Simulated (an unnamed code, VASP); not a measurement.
**One calculation of GaSb, two programs**

Contents of POSCAR:

```
GaSb
1.0
    0.0000000000      3.0590000000      3.0590000000
    3.0590000000      0.0000000000      3.0590000000
    3.0590000000      3.0590000000      0.0000000000
Ga Sb
1 1
Direct
    0.0000000000      0.0000000000      0.0000000000
    0.2500000000      0.2500000000      0.2500000000
```

The input INCAR.step1:

```
  ALGO = Normal
  EDIFF = 1E-4
  ENCUT = 520
  GGA = PE
  ISMEAR = 0
  LASPH = T
  LCHARG = F
  LREAL = F
  LWAVE = T
  NBANDS = 16
  NELM = 60
  PREC = Accurate
  SIGMA = 0.02
```

The input INCAR.step2:

```
  ALGO = Normal
  EDIFF = 1E-6
  ENCUT = 520
  ISIF = 2
  ISMEAR = 0
  ISTART = 1
  LASPH = T
  LCHARG = F
  LMIXTAU = T
  LREAL = F
  LWAVE = F
  METAGGA = R2SCAN
  NBANDS = 16
  NELM = 60
  PREC = Accurate
  SIGMA = 0.02
```

Contents of KPOINTS:

```
k-points
0
Gamma
  10 10 10
```

Input for the unnamed code:

```yaml
crystal:
  lattice:
    - [0.0, 3.059, 3.059]
    - [3.059, 0.0, 3.059]
    - [3.059, 3.059, 0.0]
  atoms:
    - { symbol: Ga, position: [0.0, 0.0, 0.0] }
    - { symbol: Sb, position: [0.25, 0.25, 0.25] }
basis:
  ecutwfc: 500
kpoints:
  mp_grid: { grid: [10, 10, 10] }
hamiltonian:
  xc: r2scan
scf:
  occupations: { method: gaussian, width: 0.02 }
output:
  forces: true
  stress: true
  eigenvalues: true
  populations: true
```

Alike in both runs: task single point; functional r2SCAN; k mesh 10 × 10 × 10; occupations gaussian, width 0.02 eV; no spin polarisation.

|  | VASP | unnamed code |
| --- | --- | --- |
| version | VASP 6.6.1 | unnamed code |
| potentials or method | VASP PAW PBE potentials, release 64 (Ga_d, Sb) | scalar-relativistic, plane waves, PAW |
| plane-wave cutoff (eV) | 520 | 500 |
| valence electrons in the cell | 18 | 28 |

The unnamed code gave:

- gap on the k mesh at the Fermi level (eV): 0.47
- least direct gap on the mesh (eV): 0.47
- pressure (GPa): 0.4

Task: What did VASP give for the same quantities?

Result: gap on the k mesh at the Fermi level (eV): 0.45; least direct gap on the mesh (eV): 0.45; pressure (GPa): 0.5.

VASP's potentials were made for PBE, not for r2SCAN. VASP's potentials hold 18 valence electrons a cell and the unnamed code's 28, so a difference there can come from the potentials and not from the codes.

Spin-orbit coupling is off throughout.

How long it took:

|  | unnamed code | VASP |
| --- | --- | --- |
| wall time | 14 s | not given |
| run on | 1 thread | 1 core |
| processor | Arm Neoverse V1 | AMD EPYC 7R13 (Zen 3) |
| launch command | `dft run input.yaml --threads 1 --pin off --max-ram 2560MiB --backend cpu --events-out ev --progress --plain --runs-dir out` | `mpirun -np 1 vasp_std > vasp.out` |

Each run was timed once on a shared host, so it is rough. A time includes anything else that the run computed. The unnamed code was a development build.
